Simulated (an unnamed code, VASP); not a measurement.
# Bi4O in VASP and in the unnamed code

The input INCAR:

```
  ALGO = Normal
  EDIFF = 1E-7
  ENCUT = 520
  GGA = PE
  ISIF = 2
  ISMEAR = 0
  LASPH = True
  LCHARG = False
  LREAL = False
  LWAVE = False
  NBANDS = 41
  NELM = 80
  PREC = Accurate
  SIGMA = 0.1
```

File KPOINTS:

```
k-points
0
Gamma
  4 4 4
```

POSCAR

```
Bi4O
1.0
   -3.2407509700      3.2407509700      3.2407509700
    3.2407509700     -3.2407509700      3.2407509700
    3.2407509700      3.2407509700     -3.2407509700
Bi O
4 1
Direct
    0.0000000000      0.0000000000      0.5000000000
    0.0000000000      0.5000000000      0.0000000000
    0.5000000000      0.0000000000      0.0000000000
    0.5000000000      0.5000000000      0.5000000000
    0.0000000000      0.0000000000      0.0000000000
```

Input for the unnamed code:

```yaml
crystal:
  lattice:
    - [-3.24075097, 3.24075097, 3.24075097]
    - [3.24075097, -3.24075097, 3.24075097]
    - [3.24075097, 3.24075097, -3.24075097]
  atoms:
    - { symbol: Bi, position: [0.0, 0.0, 0.5] }
    - { symbol: Bi, position: [0.0, 0.5, 0.0] }
    - { symbol: Bi, position: [0.5, 0.0, 0.0] }
    - { symbol: Bi, position: [0.5, 0.5, 0.5] }
    - { symbol: O, position: [0.0, 0.0, 0.0] }
basis:
  ecutwfc: 420
kpoints:
  mp_grid: { grid: [4, 4, 4] }
hamiltonian:
  xc: pbe
scf:
  occupations: { method: gaussian, width: 0.1 }
  lower_state_search: "off"
output:
  forces: true
  stress: true
  eigenvalues: true
```

Change from the starting cell: species swapped into the CrGa4 type (Im-3m, No. 229).

Alike in both runs: task single point; functional PBE; k mesh 4 × 4 × 4; occupations gaussian, width 0.1 eV; no spin polarisation.

|  | VASP | unnamed code |
| --- | --- | --- |
| version | VASP 6.6.1 | unnamed code |
| potentials or method | VASP PAW PBE potentials, release 64 (Bi_d, O) | scalar-relativistic, plane waves, PAW |
| plane-wave cutoff (eV) | 520 | 420 |
| valence electrons in the cell | 66 | 66 |

```tsv
	VASP	unnamed code	unnamed code less VASP
gap on the k mesh at the Fermi level (eV)	none	none	-
pressure (GPa)	1.3	1.4	+0.07
```

A gap of «none» marks a metal or a gap that the smearing closes.

Spin-orbit coupling is off throughout.

Cost of the runs:

- unnamed code: 4.5 s of wall time on 1 thread of an Intel Xeon at 2.5 GHz (Skylake/Cascade Lake), started by `dft run input.yaml --threads 1 --pin off --max-ram 2560MiB --backend cpu --events-out ev --progress --plain --runs-dir out`.

Each time is that of a single run on a shared host, so it is rough. A run may also have computed things that aren't shown. The unnamed code was a development build.
